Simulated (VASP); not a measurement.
# Al12Pt in VASP: relaxation of the atoms with PBE

Aim: the relaxation of the atoms of Al12Pt with PBE.

Everything below comes from runs of VASP 6.6.1. Logs are shortened: lines on timing, memory, paths and dates and some standing lists are left out, and cuts for length are marked.

## Step 1: The cell of the first run

The cell holds a slab with vacuum, 13 atoms: a = 5.714 Å, b = 5.714 Å, c = 20.101 Å, α = 90.00°, β = 90.00°, γ = 120.00°.

## Step 2: Relaxation of the atoms, PBE

Contents of INCAR:

```
SYSTEM = Al12Pt
PREC = Accurate
ENCUT = 520
EDIFF = 1E-6
ISMEAR = 0
SIGMA = 0.1
LREAL = .FALSE.
LASPH = .TRUE.
NELM = 60
ALGO = Normal
ISIF = 2
LWAVE = .FALSE.
LCHARG = .FALSE.
LDIPOL = .TRUE.
IDIPOL = 3
DIPOL = 0.5 0.5 0.329
GGA = PE
IBRION = 2
NSW = 36
EDIFFG = -0.025
KPAR = 4
```

Contents of KPOINTS:

```
Automatic mesh
0
G
  6 6 1
  0 0 0
```

Contents of POSCAR:

```
Al12Pt
1.0
    5.7135165837      0.0000000000      0.0000000000
   -2.8567582918      4.9480505064      0.0000000000
    0.0000000000      0.0000000000     20.1013782055
Al Pt
12 1
Selective dynamics
Direct
    0.3333333333      0.1666666667      0.1989913308  F F F
    0.3333333333      0.6666666667      0.1989913308  F F F
    0.8333333333      0.1666666667      0.1989913308  F F F
    0.8333333333      0.6666666667      0.1989913308  F F F
    0.1666666667      0.3333333333      0.3134471548  F F F
    0.1666666667      0.8333333333      0.3134471548  F F F
    0.6666666667      0.3333333333      0.3134471548  F F F
    0.6666666667      0.8333333333      0.3134471548  F F F
    0.0000000000      0.0000000000      0.4278999240  F F F
    0.0000000000      0.5000000000      0.4278999240  F F F
    0.5000000000      0.0000000000      0.4278999240  F F F
    0.5000000000      0.5000000000      0.4278999240  F F F
    0.0000000000      0.2500000000      0.5125192846  F F T
```

Potentials or basis: VASP PAW PBE potentials, release 64 (Al, Pt).

Run with:

```
cat potpaw_PBE.64/Al/POTCAR potpaw_PBE.64/Pt/POTCAR > POTCAR
mpirun -np 4 vasp_std > vasp.out
```

OUTCAR:

```text
SYSTEM = Al12Pt
   PREC = Accurate
   ENCUT = 520
   EDIFF = 1E-6
   ISMEAR = 0
   LREAL = .FALSE.
   LASPH = .TRUE.
   NELM = 60
   ISIF = 2
   GGA = PE
   IBRION = 2
   NSW = 36
   EDIFFG = -0.025

 ion  position               nearest neighbor table
   1  0.333  0.167  0.199-   5 2.83   6 2.83   7 2.83   2 2.86   2 2.86   3 2.86   3 2.86   4 2.86
                             4 2.86
   2  0.333  0.667  0.199-   6 2.83   5 2.83   8 2.83   1 2.86   1 2.86   4 2.86   4 2.86   3 2.86
                             3 2.86
   3  0.833  0.167  0.199-   7 2.83   8 2.83   5 2.83   4 2.86   4 2.86   1 2.86   1 2.86   2 2.86
                             2 2.86
   4  0.833  0.667  0.199-   8 2.83   7 2.83   6 2.83   3 2.86   3 2.86   2 2.86   2 2.86   1 2.86
                             1 2.86
   5  0.167  0.333  0.313-   9 2.83  12 2.83  10 2.83   1 2.83   2 2.83   3 2.83   6 2.86   6 2.86
                             7 2.86   7 2.86   8 2.86   8 2.86
   6  0.167  0.833  0.313-  10 2.83  11 2.83   9 2.83   2 2.83   1 2.83   4 2.83   5 2.86   5 2.86
                             8 2.86   8 2.86   7 2.86   7 2.86
   7  0.667  0.333  0.313-  11 2.83  10 2.83  12 2.83   3 2.83   4 2.83   1 2.83   8 2.86   8 2.86
                             5 2.86   5 2.86   6 2.86   6 2.86
   8  0.667  0.833  0.313-  12 2.83   9 2.83  11 2.83   4 2.83   3 2.83   2 2.83   7 2.86   7 2.86
                             6 2.86   6 2.86   5 2.86   5 2.86
   9  0.000  0.000  0.428-  13 2.22   5 2.83   8 2.83   6 2.83  10 2.86  10 2.86  11 2.86  11 2.86
                            12 2.86  12 2.86
  10  0.000  0.500  0.428-  13 2.22   6 2.83   7 2.83   5 2.83   9 2.86   9 2.86  12 2.86  12 2.86
                            11 2.86  11 2.86
  11  0.500  0.000  0.428-   7 2.83   6 2.83   8 2.83  12 2.86  12 2.86   9 2.86   9 2.86  10 2.86
                            10 2.86  13 3.00
  12  0.500  0.500  0.428-   8 2.83   5 2.83   7 2.83  11 2.86  11 2.86  10 2.86  10 2.86   9 2.86
                             9 2.86  13 3.00
  13  0.000  0.250  0.513-   9 2.22  10 2.22  12 3.00  11 3.00

  LATTYP: Found a hexagonal cell.
 ALAT       =     5.7135165837
 C/A-ratio  =     3.5182147301

  Lattice vectors:

 A1 = (   5.7135165837,   0.0000000000,   0.0000000000)
 A2 = (  -2.8567582918,   4.9480505064,   0.0000000000)
 A3 = (   0.0000000000,   0.0000000000,  20.1013782055)

Analysis of symmetry for initial positions (statically):
=====================================================================
 Subroutine PRICEL returns:
 Original cell was already a primitive cell.

 Routine SETGRP: Setting up the symmetry group for a
 hexagonal supercell.

 Subroutine GETGRP returns: Found  2 space group operations
 (whereof  1 operations were pure point group operations)
 out of a pool of 24 trial point group operations.

The static configuration has the point symmetry C_1 .
 The point group associated with its full space group is C_1h.

Analysis of symmetry for dynamics (positions and initial velocities):
=====================================================================
 Subroutine PRICEL returns:
 Original cell was already a primitive cell.

 Routine SETGRP: Setting up the symmetry group for a
 hexagonal supercell.

 Subroutine GETGRP returns: Found  2 space group operations
 (whereof  1 operations were pure point group operations)
 out of a pool of 24 trial point group operations.

The dynamic configuration has the point symmetry C_1 .
 The point group associated with its full space group is C_1h.

Analysis of constrained symmetry for selective dynamics:
=====================================================================
 Subroutine PRICEL returns:
 Original cell was already a primitive cell.

 Routine SETGRP: Setting up the symmetry group for a
 hexagonal supercell.

 Subroutine GETGRP returns: Found  2 space group operations
 (whereof  1 operations were pure point group operations)
 out of a pool of 24 trial point group operations.

The constrained configuration has the point symmetry C_1 .
 The point group associated with its full space group is C_1h.

 Subroutine INISYM returns: Found  2 space group operations
 (whereof  1 operations are pure point group operations),
 and found     1 'primitive' translations

----------------------------------------------------------------------------------------

                                     Primitive cell

  volume of cell :     568.2814

  direct lattice vectors                    reciprocal lattice vectors
[... 63 lines left out ...]

 Following reciprocal coordinates:
            Coordinates               Weight
  0.000000  0.000000  0.000000      1.000000
  0.166667  0.000000  0.000000      2.000000
  0.000000  0.166667  0.000000      4.000000
  0.333333 -0.000000  0.000000      2.000000
  0.000000  0.333333  0.000000      4.000000
  0.500000  0.000000  0.000000      1.000000
  0.000000  0.500000  0.000000      2.000000
  0.166667  0.166667  0.000000      4.000000
 -0.166667  0.333333  0.000000      2.000000
  0.333333  0.166667  0.000000      4.000000
 -0.166667  0.500000  0.000000      4.000000
  0.500000  0.333333  0.000000      4.000000
  0.333333  0.333333  0.000000      2.000000
   k-points           NKPTS =     13   k-points in BZ     NKDIM =     13   number of bands    NBANDS=     30
   number of dos      NEDOS =    301   number of ions     NIONS =     13
   total plane-waves  NPLWV = 264600
   dimension x,y,z NGX =    42 NGY =   42 NGZ =  150
   dimension x,y,z NGXF=    84 NGYF=   84 NGZF=  300
   ions per type =              12   1
   NGX,Y,Z   is equivalent  to a cutoff of  12.22, 12.22, 12.41 a.u.
   NGXF,Y,Z  is equivalent  to a cutoff of  24.44, 24.44, 24.81 a.u.
 SYSTEM =  Al12Pt
   PREC   = accura    normal or accurate (medium, high low for compatibility)
   ISTART =      0    job   : 0-new  1-cont  2-samecut
   ICHARG =      2    charge: 1-file 2-atom 10-const
   ISPIN  =      1    spin polarized calculation?
   LNONCOLLINEAR =      F non collinear calculations
   LSORBIT =      F    spin-orbit coupling
   LASPH  =      T    aspherical Exc in radial PAW
   ENCUT  =  520.0 eV  38.22 Ry    6.18 a.u.  10.62 10.62 37.38*2*pi/ulx,y,z
   NELM   =     60;   NELMIN=  2; NELMDL= -5     # of ELM steps
   EDIFF  = 0.1E-05   stopping-criterion for ELM
   LREAL  =      F    real-space projection
   EDIFFG = -.3E-01   stopping-criterion for IOM
   NSW    =     36    number of steps for IOM
   IBRION =      2    ionic relax: 0-MD 1-quasi-New 2-CG
   NFREE  =      1    steps in history (QN), initial steepest desc. (CG)
   ISIF   =      2    stress and relaxation
   ISYM   =      2    0-nonsym 1-usesym 2-fastsym
   POTIM  = 0.5000    time-step for ionic-motion
   TEBEG  =    0.0;   TEEND  =   0.0 temperature during run
   PSTRESS=    0.0 pullay stress
   NELECT =      46.0000    total number of electrons
   NUPDOWN=      -1.0000    fix difference up-down
   EMIN   =  10.00;   EMAX   =-10.00  energy-range for DOS
   EFERMI =   0.00;   METHOD = LEGACY
   ISMEAR =     0;   SIGMA  =   0.10  broadening in eV -4-tet -1-fermi 0-gaus
   EFERMI_NEDOS =   21; number of points for ismear=-14 and -15
   IALGO  =     38    algorithm
   IMIX   =      4    mixing-type and parameters
     AMIX     =   0.40;   BMIX     =  1.00
     AMIX_MAG =   1.60;   BMIX_MAG =  1.00
  volume/ion in A,a.u.               =      43.71       295.00
  Fermi-wavevector in a.u.,A,eV,Ry     =   0.708173  1.338254  6.823452  0.501510
  Thomas-Fermi vector in A             =   1.794418
   LORBIT       =      0    0 simple, 1 ext, 2 COOP (PROOUT), +10 PAW based schemes
   GGA     = PE    functional components
   LHFCALC =     F    Hartree Fock is set to
   AEXX    =    0.0000 exact exchange contribution
   IVDW    =     0    specifies the selected vdW correction
   LEPSILON=     F    determine dielectric tensor
   LRPA    =     F    only Hartree local field effects (RPA)
 conjugate gradient relaxation of ions
 non-spin polarized calculation
 Gauss-broadening in eV      SIGMA  =   0.10
  energy-cutoff  :      520.00
  volume of cell :      568.28
 maximum number of plane-waves:     15351
   NGX = 21   NGY = 21   NGZ = 75

 dipolmoment           0.000000      0.000000     -0.006010 electrons x Angstroem

--------------------------------------- Ionic step        1  -------------------------------------------

 number of electron      46.0000001 magnetization

 Free energy of the ion-electron system (eV)
  ---------------------------------------------------
  ext. energy  EPLUGINS =         0.00000000
  ---------------------------------------------------
  free energy    TOTEN  =       -48.05504994 eV

  energy without entropy =      -48.03396686  energy(sigma->0) =      -48.04450840

------------------------ aborting loop because EDIFF is reached ----------------------------------------

  FORCE on cell =-STRESS in cart. coord.  units (eV):
  Direction    XX          YY          ZZ          XY          YZ          ZX
  --------------------------------------------------------------------------------------
  -------------------------------------------------------------------------------------
  Total       -2.1944329      0.4640001      3.5099599     -2.3022705     -0.0638780     -0.1106400
  in kB       -6.1868479      1.3081730      9.8957630     -6.4908785     -0.1800936     -0.3119316
  external PRESSURE =       1.6723627 kB  Pullay stress =       0.0000000 kB
[... 81 lines left out ...]
--------------------------------------- Ionic step        3  -------------------------------------------

 number of electron      46.0000001 magnetization

 dipolmoment           0.000000      0.000000      0.033419 electrons x Angstroem

 Free energy of the ion-electron system (eV)
  ---------------------------------------------------
  ext. energy  EPLUGINS =         0.00000000
  ---------------------------------------------------
  free energy    TOTEN  =       -48.15623293 eV

  energy without entropy =      -48.13763453  energy(sigma->0) =      -48.14693373

 E-fermi :   0.4972     XC(G=0):  -4.8913

 val. band max:        0.4833962152   @ k =   0.0000   0.3333   0.0000
 cond. band min:       0.5408986547   @ k =   0.0000   0.0000   0.0000
 fundamental gap:      0.0575024396
 Fermi energy:         0.4971799201

 k-point     1 :       0.0000    0.0000    0.0000
  band No.  band energies     occupation
      1     -10.1127      2.00000
      2      -8.4900      2.00000
      3      -5.9745      2.00000
      4      -4.4577      2.00000
      5      -4.3829      2.00000
      6      -4.3427      2.00000
[... 418 lines left out ...]
     29       2.7045      0.00000
     30       3.1871      0.00000

------------------------ aborting loop because EDIFF is reached ----------------------------------------

 vacuum level on the upper side and lower side of the slab       (xc-potential included)        -0.130        -0.328

  FORCE on cell =-STRESS in cart. coord.  units (eV):
  Direction    XX          YY          ZZ          XY          YZ          ZX
  --------------------------------------------------------------------------------------
  -------------------------------------------------------------------------------------
  Total       -2.9302105     -1.3177295      0.2986294     -1.3964495     -0.0727543     -0.1260142
  in kB       -8.2612535     -3.7151247      0.8419373     -3.9370630     -0.2051189     -0.3552767
  external PRESSURE =      -3.7114803 kB  Pullay stress =       0.0000000 kB
[... 28 lines left out ...]
  FREE ENERGIE OF THE ION-ELECTRON SYSTEM (eV)
  ---------------------------------------------------
  free  energy   TOTEN  =       -48.1562329291 eV

  energy  without entropy=      -48.1376345285  energy(sigma->0) =      -48.14693373

 reached required accuracy - stopping structural energy minimisation

 vacuum level on the upper side and lower side of the slab         4.532         4.332
```

It took 6.6 min on 4 MPI ranks of Intel Xeon Platinum 8375C at 2.90GHz (Ice Lake), shared host; peak memory 0.76 GiB.

What came out:

```yaml
Free_energy: -48.1562 eV
Energy_gained_by_relaxing: 7.8 meV/atom
Ionic_steps: 3
Band_gap_on_the_k_mesh: zero (bands 23 and 24 overlap by 0.81 eV)
```

The path:
| step | energy change (eV) | largest force on free atoms (eV/Å) | pressure (GPa) |
| --- | --- | --- | --- |
| 1 | 0.0000 | 1.9233 | 0.17 |
| 2 | -0.0988 | 0.2726 | -0.29 |
| 3 | -0.1012 | 0.0035 | -0.37 |

Final structure:
```
CELL_PARAMETERS angstrom
5.71352 0.00000 0.00000
-2.85676 4.94805 0.00000
0.00000 0.00000 20.10138
ATOMIC_POSITIONS crystal
Al 0.33333 0.16667 0.19899
Al 0.33333 0.66667 0.19899
Al 0.83333 0.16667 0.19899
Al 0.83333 0.66667 0.19899
Al 0.16667 0.33333 0.31345
Al 0.16667 0.83333 0.31345
Al 0.66667 0.33333 0.31345
Al 0.66667 0.83333 0.31345
Al 0.00000 0.00000 0.42790
Al 0.00000 0.50000 0.42790
Al 0.50000 0.00000 0.42790
Al 0.50000 0.50000 0.42790
Pt 0.00000 0.25000 0.51803
```

Caveat: spin-orbit coupling is left out, which moves the levels of the heavy elements.

The gap in the log of VASP goes by the Fermi energy; the results here count the filled bands.